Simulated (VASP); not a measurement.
Here is a VASP 6.6.1 calculation.

Contents of INCAR:

```
PREC = Accurate ; ENCUT = 500
EDIFF = 1E-6 ; ISMEAR = -1
SIGMA = 0.05 ; LREAL = F
LASPH = T ; NELM = 120
ALGO = Normal ; ISIF = 2
LWAVE = F ; LCHARG = F
GGA = LIBXC ; LIBXC1 = GGA_X_B88
LIBXC2 = GGA_C_PBE ; NBANDS = 19
GGA_COMPAT = F
```

File KPOINTS:

```
Automatic mesh
0
Gamma
  9 9 5
```

File POSCAR:

```
TiSe2
1.0
    3.5122677413      0.0000000000      0.0000000000
   -1.7561338707      3.0417130889      0.0000000000
    0.0000000000      0.0000000000      5.9637034838
Se Ti
2 1
Direct
    0.6666666667      0.3333333333      0.7448000000
    0.3333333333      0.6666666667      0.2552000000
    0.0000000000      0.0000000000      0.0000000000
```

Potentials or basis: VASP PAW PBE potentials, release 64 (Se, Ti_sv).

Command:

```sh
$ cat potpaw_PBE.64/Se/POTCAR potpaw_PBE.64/Ti_sv/POTCAR > POTCAR
$ mpirun -np 1 vasp_std > vasp.out
```

Task: Predict the pressure.

Result: 3.2 GPa.

Task: Estimate the band gap on the k mesh.

Result: Zero (bands 12 and 13 overlap by 0.61 eV).

Forces in eV/Å, atoms in the order of the input:
```
Se   0.000  0.000 -0.280
Se   0.000  0.000  0.280
Ti   0.000  0.000  0.000
```

Caveat: the cell stands under pressure; the PAW data sets were made with another functional, which shifts forces and pressure a little.

Time and hardware: the VASP run behind this (3 atoms in its input) took 39 s of wall time on one MPI rank of AMD EPYC 9R45 (Zen 5). The host was shared with other jobs, which can slow a run.
